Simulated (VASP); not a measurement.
A run of VASP 6.6.1:

The input INCAR:

```
SYSTEM = ZnO5
PREC     = Accurate       ! precision mode
ENCUT    = 600            ! plane-wave cutoff, eV
EDIFF    = 1E-6           ! SCF threshold, eV
ISMEAR   = 0              ! smearing method
SIGMA    = 0.1            ! smearing width, eV
LREAL    = .False.        ! projectors in reciprocal space
LASPH    = .True.         ! aspherical terms in the spheres
NELM     = 120            ! most SCF steps
ALGO     = Normal         ! electronic algorithm
ISIF     = 2              ! what is computed and relaxed
LWAVE    = .False.        ! write WAVECAR
LCHARG   = .False.        ! write CHGCAR
GGA      = PE             ! functional
NBANDS   = 30             ! bands
GGA_COMPAT= .False.
```

KPOINTS

```
Automatic mesh
0
Gamma
  6 6 6
  0 0 0
```

Contents of POSCAR:

```
ZnO5
1.0
    0.0000000000      3.0427182000      3.0427182000
    3.0427182000      0.0000000000      3.0427182000
    3.0427182000      3.0427182000      0.0000000000
Zn O
1 5
Direct
    0.0000000000      0.0000000000      0.0000000000
    0.7500000000      0.7500000000      0.7500000000
    0.3759736600      0.3759736600      0.8720790100
    0.3759736600      0.8720790100      0.3759736600
    0.3759736600      0.3759736600      0.3759736600
    0.8720790100      0.3759736600      0.3759736600
```

Potentials or basis: VASP PAW PBE potentials, release 64 (Zn, O).

Launch:

```console
$ cat potpaw_PBE.64/Zn/POTCAR potpaw_PBE.64/O/POTCAR > POTCAR
$ mpirun -np 1 vasp_std > vasp.out
```

Hardware: 1 thread of Intel Xeon 8481C (shared host).

Question: How long does it take, and how much memory?

Answer: Wall time 30 s on 1 thread of Intel Xeon 8481C (shared host), peak memory 0.21 GiB. Counts: scf iterations 14, k points 16.
